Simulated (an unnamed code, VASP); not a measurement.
**Al2Cu: VASP beside the unnamed code**

```xyz
3
Lattice="3.9479 0.0000 0.0000 0.0000 3.9479 0.0000 0.0000 0.0000 2.5957" Properties=species:S:1:pos:R:3 pbc="T T T"
Al    1.9740    0.0000    1.2978
Al    0.0000    1.9740    1.2978
Cu    0.0000    0.0000    0.0000
```

Alike in both runs: task single point; functional LDA; k mesh 10 × 10 × 14; occupations gaussian, width 0.15 eV; no spin polarisation.

|  | VASP | unnamed code |
| --- | --- | --- |
| version | VASP 6.6.1 | unnamed code |
| potentials or method | VASP PAW LDA potentials, release 64 (Al, Cu), cutoff 520 eV | scalar-relativistic, plane waves, PAW |
| valence electrons in the cell | 17 | 25 |

|  | VASP | unnamed code | unnamed code less VASP |
| --- | --- | --- | --- |
| gap on the k mesh at the Fermi level (eV) | none | none | - |
| pressure (GPa) | 19.5 | 19.1 | -0.42 |
| traceless stress, the component that is largest in VASP (GPa) | 6.08 | 6.12 | +0.040 |

LDA's correlation is that of Perdew and Zunger in VASP and of Perdew and Wang (1992) in the unnamed code. A gap of «none» marks a metal or a gap that the smearing closes. VASP's potentials hold 17 valence electrons a cell and the unnamed code's 25, so a difference there can come from the potentials and not from the codes.

Cost of the runs:

|  | VASP | unnamed code |
| --- | --- | --- |
| wall time | not given | 8.8 s |
| run on | 1 core | 2 threads |
| processor | AMD EPYC 9R45 (Zen 5) | Arm Neoverse N1 |
| launch command | `mpirun -np 1 vasp_std > vasp.out` | `dft run input.yaml --threads 2 --pin off --max-ram 4096MiB --backend cpu --events-out ev --progress --plain --runs-dir out` |

Each run was timed once on a shared host, so it is rough. A run may also have computed things that aren't shown. The unnamed code was a development build.
